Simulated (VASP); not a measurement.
# AlB2As3 (P-3m1) in VASP: a series of runs, part 2 of 2

VASP 6.6.1. Earlier steps stand in the parts before.

**4. Relaxation of cell and atoms, PBE**

This run uses another cell than the first one, of 17.49 Å³/atom.

INCAR reads:

```
SYSTEM = AlB2As3
PREC = Accurate
ENCUT = 600
EDIFF = 1E-6
ISMEAR = 0
SIGMA = 0.1
LREAL = .FALSE.
LASPH = .TRUE.
NELM = 100
ALGO = Normal
ISIF = 3
LWAVE = .FALSE.
LCHARG = .FALSE.
GGA = PE
IBRION = 2
NSW = 90
EDIFFG = -0.04
```

KPOINTS reads:

```
Automatic mesh
0
G
  6 6 2
  0 0 0
```

POSCAR reads:

```
AlB2As3
1.0
    3.6625378400      0.0000000000      0.0000000000
   -1.8312689200      3.1718508100      0.0000000000
    0.0000000000      0.0000000000      9.0349815600
Al B As
1 2 3
Direct
    0.0000000000      0.0000000000      0.0000000000
    0.3333333300      0.6666666700      0.6686666600
    0.6666666700      0.3333333300      0.3313333400
    0.3333333300      0.6666666700      0.1657571800
    0.6666666700      0.3333333300      0.8342428200
    0.0000000000      0.0000000000      0.5000000000
```

Potentials or basis: VASP PAW PBE potentials, release 64 (Al, B, As).

Command:

```sh
$ cat potpaw_PBE.64/Al/POTCAR potpaw_PBE.64/B/POTCAR potpaw_PBE.64/As/POTCAR > POTCAR
$ mpirun -np 1 vasp_std > vasp.out
```

OUTCAR:

```text
SYSTEM = AlB2As3
   PREC = Accurate
   ENCUT = 600
   EDIFF = 1E-6
   ISMEAR = 0
   LREAL = .FALSE.
   LASPH = .TRUE.
   NELM = 100
   ISIF = 3
   GGA = PE
   IBRION = 2
   NSW = 90
   EDIFFG = -0.04

 ion  position               nearest neighbor table
   1  0.000  0.000  0.000-   4 2.59   5 2.59   4 2.59   5 2.59   5 2.59   4 2.59
   2  0.333  0.667  0.669-
   3  0.667  0.333  0.331-
   4  0.333  0.667  0.166-   1 2.59   1 2.59   1 2.59
   5  0.667  0.333  0.834-   1 2.59   1 2.59   1 2.59
   6  0.000  0.000  0.500-

  LATTYP: Found a hexagonal cell.
 ALAT       =     3.6625378400
 C/A-ratio  =     2.4668636761

  Lattice vectors:

 A1 = (   3.6625378400,   0.0000000000,   0.0000000000)
 A2 = (  -1.8312689200,   3.1718508100,   0.0000000000)
 A3 = (   0.0000000000,   0.0000000000,   9.0349815600)
[... 288 lines left out ...]
  free  energy   TOTEN  =       -27.0900886604 eV

  energy  without entropy=      -27.0809904168  energy(sigma->0) =      -27.08553954

[... ionic steps 4 to 12 ...]

--------------------------------------- Ionic step       13  -------------------------------------------

 number of electron      23.9999999 magnetization

------------------------ aborting loop because EDIFF is reached ----------------------------------------
[... 75 lines left out ...]
--------------------------------------- Ionic step       15  -------------------------------------------

 number of electron      23.9999999 magnetization

 Free energy of the ion-electron system (eV)
  ---------------------------------------------------
  ext. energy  EPLUGINS =         0.00000000
  ---------------------------------------------------
  free energy    TOTEN  =       -28.20368211 eV

  energy without entropy =      -28.19490099  energy(sigma->0) =      -28.19929155

 E-fermi :   6.5786     XC(G=0): -10.7533

 val. band max:        6.5480537961   @ k =   0.3333   0.1667   0.5000
 cond. band min:       6.7665031927   @ k =   0.3333   0.3333   0.0000
 fundamental gap:      0.2184493966
 Fermi energy:         6.5785696054

 k-point     1 :       0.0000    0.0000    0.0000
  band No.  band energies     occupation
      1      -8.4645      2.00000
      2      -7.4463      2.00000
      3      -5.4740      2.00000
      4      -0.4457      2.00000
      5      -0.3866      2.00000
      6       6.0046      2.00000
[... 288 lines left out ...]
  FREE ENERGIE OF THE ION-ELECTRON SYSTEM (eV)
  ---------------------------------------------------
  free  energy   TOTEN  =       -28.2036821146 eV

  energy  without entropy=      -28.1949009924  energy(sigma->0) =      -28.19929155

 reached required accuracy - stopping structural energy minimisation
```

OSZICAR:

```text
N       E                     dE             d eps       ncg     rms          rms(c)
DAV:   1     0.807138090834E+02    0.80714E+02   -0.10510E+04   448   0.138E+03
DAV:   2    -0.205201935329E+02   -0.10123E+03   -0.99942E+02   608   0.191E+02
DAV:   3    -0.260146839934E+02   -0.54945E+01   -0.54014E+01   624   0.434E+01
[... 122 lines left out ...]
DAV:   1    -0.282036983119E+02   -0.36479E-03   -0.17775E-02   448   0.921E-01    0.412E-02
DAV:   2    -0.282036872231E+02    0.11089E-04   -0.91203E-04   568   0.177E-01    0.191E-02
DAV:   3    -0.282036835389E+02    0.36843E-05   -0.28538E-05   592   0.343E-02    0.113E-02
DAV:   4    -0.282036821904E+02    0.13485E-05   -0.49640E-06   568   0.140E-02    0.350E-03
DAV:   5    -0.282036821146E+02    0.75792E-07   -0.56683E-07   280   0.472E-03
  15 F= -.28203682E+02 E0= -.28199292E+02  d E =-.348915E-03
```

Wall time 8.3 min (1 thread of AMD EPYC, shared host); peak memory 0.23 GiB.

What came out:

| Item | Value |
| --- | --- |
| Free energy | -28.2037 eV |
| Relaxed volume | 14.83 Å³/atom |
| Relaxed cell | a = 3.329 Å, b = 3.329 Å, c = 9.269 Å, α = 90.00°, β = 90.00°, γ = 120.00° |
| Space group after relaxing (to 0.1 Å) | P-3m1 (No. 164) |
| Energy gained by relaxing | 371.8 meV/atom |
| Ionic steps | 15 |
| Pressure after relaxing | -0.1 GPa |
| Largest force after relaxing | 0.030 eV/Å |
| Band gap on the k mesh | zero (bands 12 and 13 overlap by 2.76 eV) |

Forces in eV/Å, atoms in the order of the input:
```
Al   0.000  0.000  0.000
B    0.000  0.000 -0.030
B    0.000  0.000  0.030
As   0.000  0.000  0.007
As   0.000  0.000 -0.007
As   0.000  0.000  0.000
```

Step by step:
```
step  energy change (eV)  largest force (eV/Å)  pressure (GPa)  volume (Å³)
   1              0.0000                1.8787          -11.42       104.96
   2             -1.0907                2.4950            1.12        87.13
   3             -1.1174                2.5784            5.03        84.12
   4             -1.6679                0.9971            7.01        82.05
   5             -1.7249                0.2506            9.12        81.14
   6             -2.0973                0.0186           -2.85        90.51
   7             -2.0974                0.0215           -2.73        90.38
   8             -2.2219                0.1547           -0.57        88.85
   9             -2.2258                0.1747           -0.13        88.57
  10             -2.2259                0.1767           -0.07        88.54
  11             -2.2285                0.0761            0.38        88.36
  12             -2.2288                0.0610            0.58        88.28
  13             -2.2305                0.0492            0.08        88.80
  14             -2.2306                0.0455           -0.08        88.97
  15             -2.2310                0.0302           -0.09        88.98
```

Final structure:
```xyz
6
Lattice="3.3294 0.0000 0.0000 -1.6647 2.8834 0.0000 0.0000 0.0000 9.2690" Properties=species:S:1:pos:R:3 pbc="T T T"
Al    3.3294    0.0000    0.0000
B     0.0000    1.9223    6.1901
B     1.6647    0.9611    3.0789
As    0.0000    1.9223    2.1027
As    1.6647    0.9611    7.1664
As    3.3294    0.0000    4.6345
```

Caveat: the volume moved by over 15 % at a fixed basis, so the end points are rough.

**5. Single point, PBE**

This run uses another cell than the first one, of 14.86 Å³/atom.

INCAR reads:

```
SYSTEM = AlB2As3
PREC = Accurate ; ENCUT = 520
EDIFF = 1E-6 ; ISMEAR = 0
SIGMA = 0.1 ; LREAL = .False.
LASPH = .True. ; NELM = 60
ALGO = Normal ; ISIF = 2
LWAVE = .False. ; LCHARG = .True.
GGA = PE ; LELF = .True.
LVHAR = .True. ; NBANDS = 21
```

KPOINTS reads:

```
Automatic mesh
0
Gamma
  12 12 4
  0 0 0
```

POSCAR reads:

```
AlB2As3
1.0
    3.3061202554      0.0000000000      0.0000000000
   -1.6530601277      2.8631841291      0.0000000000
    0.0000000000      0.0000000000      9.4161371341
Al B As
1 2 3
Direct
    0.0000000000      0.0000000000      0.0000000000
    0.3333333333      0.6666666667      0.6685827715
    0.6666666667      0.3333333333      0.3314172285
    0.3333333333      0.6666666667      0.2282996977
    0.6666666667      0.3333333333      0.7717003023
    0.0000000000      0.0000000000      0.5000000000
```

Command:

```sh
$ cat potpaw_PBE.64/Al/POTCAR potpaw_PBE.64/B/POTCAR potpaw_PBE.64/As/POTCAR > POTCAR
$ mpirun -np 1 vasp_std > vasp.out
```

Run time: 3.7 min. Hardware: 1 thread of AMD EPYC, shared host; peak memory 0.26 GiB.

The run converged. Its results:

* Free energy: -28.0554 eV
* Pressure: 0.3 GPa
* Largest force: 0.039 eV/Å
* Band gap on the k mesh: zero (bands 12 and 13 overlap by 3.44 eV)

Forces in eV/Å, atoms in the order of the input:
```
Al   0.000  0.000  0.000
B    0.000  0.000 -0.031
B    0.000  0.000  0.031
As   0.000  0.000 -0.039
As   0.000  0.000  0.039
As   0.000  0.000  0.000
```

Levels at points of the mesh, in eV from the Fermi level:
```csv
k point,band 10,band 11,band 12,band 13,band 14,band 15
"(0.00, 0.00, 0.00)",-0.43,0.07,1.33,1.33,3.56,3.56
"(0.50, 0.00, 0.00)",-3.00,-2.67,-2.13,0.66,0.73,0.77
"(0.00, 0.00, 0.50)",-0.44,1.32,1.32,2.59,3.41,3.48
"(0.50, 0.00, 0.50)",-2.74,-1.15,-1.12,0.04,0.37,1.02
```

**6. Relaxation of cell and atoms, PBE**

INCAR reads:

```
PREC = Accurate
ENCUT = 600
EDIFF = 1E-6
ISMEAR = 0
SIGMA = 0.1
LREAL = False
LASPH = True
NELM = 100
ALGO = Normal
ISIF = 3
LWAVE = False
LCHARG = False
GGA = PE
IBRION = 2
NSW = 100
EDIFFG = -0.01
```

KPOINTS reads:

```
Automatic mesh
0
Gamma
  12 12 4
```

POSCAR reads:

```
AlB2As3
1.0
    3.3278216486      0.0000000000      0.0000000000
   -1.6639108243      2.8819780869      0.0000000000
    0.0000000000      0.0000000000      9.2618697584
Al B As
1 2 3
Direct
    0.0000000000      0.0000000000      0.0000000000
    0.3333333333      0.6666666667      0.6670062874
    0.6666666667      0.3333333333      0.3329937126
    0.3333333333      0.6666666667      0.2279396135
    0.6666666667      0.3333333333      0.7720603865
    0.0000000000      0.0000000000      0.5000000000
```

Potentials or basis: VASP PAW PBE potentials, release 64 (Al, B, As).

Command:

```sh
$ cat potpaw_PBE.64/Al/POTCAR potpaw_PBE.64/B/POTCAR potpaw_PBE.64/As/POTCAR > POTCAR
$ mpirun -np 1 vasp_std > vasp.out
```

Wall time 12 min (1 thread of AMD EPYC, shared host); peak memory 0.31 GiB.

It converged, with:

- Free energy: -28.0573 eV
- Relaxed volume: 14.86 Å³/atom
- Relaxed cell: a = 3.309 Å, b = 3.309 Å, c = 9.402 Å, α = 90.00°, β = 90.00°, γ = 120.00°
- Space group after relaxing (to 0.1 Å): P-3m1 (No. 164)
- Energy gained by relaxing: 2.6 meV/atom
- Ionic steps: 7
- Pressure after relaxing: 0.0 GPa
- Band gap on the k mesh: zero (bands 12 and 13 overlap by 3.42 eV)

Forces on the atoms (eV/Å):
```
Al   0.000  0.000  0.000
B    0.000  0.000 -0.002
B    0.000  0.000  0.002
As   0.000  0.000 -0.003
As   0.000  0.000  0.003
As   0.000  0.000  0.000
```

Step by step:
| step | energy change (eV) | largest force (eV/Å) | pressure (GPa) | volume (Å³) |
| --- | --- | --- | --- | --- |
| 1 | 0.0000 | 0.1855 | 0.23 | 88.83 |
| 2 | -0.0145 | 0.0627 | -0.28 | 89.09 |
| 3 | -0.0145 | 0.0652 | -0.29 | 89.10 |
| 4 | -0.0151 | 0.0325 | 0.20 | 88.76 |
| 5 | -0.0151 | 0.0362 | 0.15 | 88.80 |
| 6 | -0.0154 | 0.0260 | 0.11 | 88.89 |
| 7 | -0.0157 | 0.0027 | 0.02 | 89.14 |

Final structure:
```cif
data_structure
_symmetry_space_group_name_H-M 'P 1'
_symmetry_Int_Tables_number 1
_cell_length_a 3.3087
_cell_length_b 3.3087
_cell_length_c 9.4024
_cell_angle_alpha 90.000
_cell_angle_beta 90.000
_cell_angle_gamma 120.000
_cell_volume 89.14
loop_
_atom_site_label
_atom_site_type_symbol
_atom_site_fract_x
_atom_site_fract_y
_atom_site_fract_z
_atom_site_occupancy
Al1 Al 0.00000 0.00000 0.00000 1
B1 B 0.33333 0.66667 0.66825 1
B2 B 0.66667 0.33333 0.33175 1
As1 As 0.33333 0.66667 0.22764 1
As2 As 0.66667 0.33333 0.77236 1
As3 As 0.00000 0.00000 0.50000 1
```

Levels at points of the mesh, in eV from the Fermi level:
```tsv
k point	band 8	band 9	band 10	band 11	band 12	band 13	band 14	band 15	band 16
(0.00, 0.00, 0.00)	-0.45	-0.41	-0.41	0.11	1.32	1.32	3.54	3.54	3.92
(0.50, 0.00, 0.00)	-3.67	-3.45	-3.01	-2.65	-2.12	0.66	0.73	0.76	2.54
(0.00, 0.00, 0.50)	-0.44	-0.42	-0.42	1.31	1.31	2.62	3.42	3.46	3.46
(0.50, 0.00, 0.50)	-4.67	-3.41	-2.72	-1.15	-1.13	0.04	0.40	1.01	2.61
```

**7. Summary**

| task | cell | k mesh | cutoff (eV) | gap on the mesh (eV) | pressure (GPa) | relaxed volume (Å³/atom) | largest force (eV/Å) |
| --- | --- | --- | --- | --- | --- | --- | --- |
| single point | a = 3.328, b = 3.328, c = 9.262 Å, angles 90.0, 90.0, 120.0°, 6 atoms, atomic positions A | 6 × 6 × 2 | 520 | none | 0.2 | - | 0.07 |
| single point | a = 3.663, b = 3.663, c = 9.035 Å, angles 90.0, 90.0, 120.0°, 6 atoms, atomic positions B | 6 × 6 × 2 | 520 | none | -11.4 | - | 1.88 |
| relaxation of cell and atoms | relaxed from a = 3.663, b = 3.663, c = 9.035 Å, angles 90.0, 90.0, 120.0°, 6 atoms, atomic positions B | 6 × 6 × 2 | 600 | none | -0.1 | 14.83 | 0.03 |
| single point | a = 3.306, b = 3.306, c = 9.416 Å, angles 90.0, 90.0, 120.0°, 6 atoms, atomic positions C | 12 × 12 × 4 | 520 | none | 0.3 | - | 0.04 |
| relaxation of cell and atoms | relaxed from a = 3.328, b = 3.328, c = 9.262 Å, angles 90.0, 90.0, 120.0°, 6 atoms, atomic positions A | 12 × 12 × 4 | 600 | none | 0.0 | 14.86 | - |

Alike in all rows: level PBE; potentials or basis VASP PAW PBE potentials, release 64 (Al, B, As); no spin polarisation; smearing gaussian 0.1 eV.

Caveats: some runs use coarse meshes; the cell stands under tension (at least some runs); forces of over 1 eV/Å act on the atoms, so gaps and moduli don't describe the material at rest (at least some runs); the volume moved by over 15 % at a fixed basis, so the end points are rough (at least some runs).

Total energies depend on the potentials used, so only differences within one code and one set of settings carry meaning.

The gap in the log of VASP goes by the Fermi energy; the results here count the filled bands.